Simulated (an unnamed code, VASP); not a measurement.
**Two plane-wave programs on LuHf4O**

The input INCAR:

```
ALGO     = Normal         # electronic algorithm
EDIFF    = 1E-7           # SCF threshold, eV
EDIFFG   = -0.04          # ionic threshold
ENCUT    = 600            # plane-wave cutoff, eV
GGA      = PE             # functional
IBRION   = 2              # ionic algorithm
ISIF     = 3              # what is computed and relaxed
ISMEAR   = 0              # smearing method
LASPH    = True           # aspherical terms in the spheres
LCHARG   = False          # write CHGCAR
LREAL    = False          # projectors in reciprocal space
LWAVE    = False          # write WAVECAR
NELM     = 100            # most SCF steps
NSW      = 90             # ionic steps
PREC     = Accurate       # precision mode
SIGMA    = 0.1            # smearing width, eV
```

File KPOINTS:

```
k-points
0
Gamma
  4 4 4
```

File POSCAR:

```
LuHf4O
1.0
    4.0972581300      0.0000000000      0.0000000000
    0.0000000000      4.0972581300      0.0000000000
    0.0000000000      0.0000000000      5.8014194600
Lu Hf O
1 4 1
Direct
    0.5000000000      0.5000000000      0.5000000000
    0.5000000000      0.0000000000      0.7458124800
    0.0000000000      0.5000000000      0.2541875200
    0.5000000000      0.0000000000      0.2541875200
    0.0000000000      0.5000000000      0.7458124800
    0.0000000000      0.0000000000      0.0000000000
```

Input for the unnamed code:

```yaml
crystal:
  lattice:
    - [4.09725813, 0.0, 0.0]
    - [0.0, 4.09725813, 0.0]
    - [0.0, 0.0, 5.80141946]
  atoms:
    - { symbol: Lu, position: [0.5, 0.5, 0.5] }
    - { symbol: Hf, position: [0.5, 0.0, 0.74581248] }
    - { symbol: Hf, position: [0.0, 0.5, 0.25418752] }
    - { symbol: Hf, position: [0.5, 0.0, 0.25418752] }
    - { symbol: Hf, position: [0.0, 0.5, 0.74581248] }
    - { symbol: O, position: [0.0, 0.0, 0.0] }
basis:
  ecutwfc: 420
kpoints:
  mp_grid: { grid: [4, 4, 4] }
hamiltonian:
  xc: pbe
scf:
  occupations: { method: gaussian, width: 0.1 }
  lower_state_search: "off"
output:
  forces: true
  stress: true
  eigenvalues: true
relax:
  adjacent_minimum: "off"
  f_tol: 0.04
  max_steps: 70
  cell: { stress_tol: 0.4 }
```

Change from the starting cell: species swapped into the GdYH4 type (P4/mmm, No. 123).

Alike in both runs: task relaxation of cell and atoms; functional PBE; k mesh 4 × 4 × 4; occupations gaussian, width 0.1 eV; no spin polarisation.

|  | VASP | unnamed code |
| --- | --- | --- |
| version | VASP 6.6.1 | unnamed code |
| potentials or method | VASP PAW PBE potentials, release 64 (Lu, Hf_pv, O), cutoff 600 eV | scalar-relativistic, plane waves, PAW |
| valence electrons in the cell | 71 | 135 |

|  | VASP | unnamed code | unnamed code less VASP |
| --- | --- | --- | --- |
| gap on the k mesh at the Fermi level, each at its own relaxed structure (eV) | none | none | - |
| relaxed volume (Å³/atom) | 22.23 | 22.54 | +0.310 |
| relaxed cell length with the largest relative difference (Å) | 8.076 | 8.187 | +0.1105 |

A gap of «none» marks a metal or a gap that the smearing closes. VASP's potentials hold 71 valence electrons a cell and the unnamed code's 135, so a difference there can come from the potentials and not from the codes.

The k mesh is coarse, so the values compare programs but aren't converged. Spin-orbit coupling is off throughout. Noted on VASP's run: the volume moved by over 15 %.

Run times:

- unnamed code: 61 s of wall time on 1 thread of an AMD EPYC 9R45 (Zen 5), started by `dft run input.yaml --threads 1 --pin off --max-ram 2560MiB --backend cpu --events-out ev --progress --plain --runs-dir out`.

Each time is that of a single run on a shared host, so it is rough. The unnamed code's time covers its whole relaxation, of 14 steps. The unnamed code was a development build.
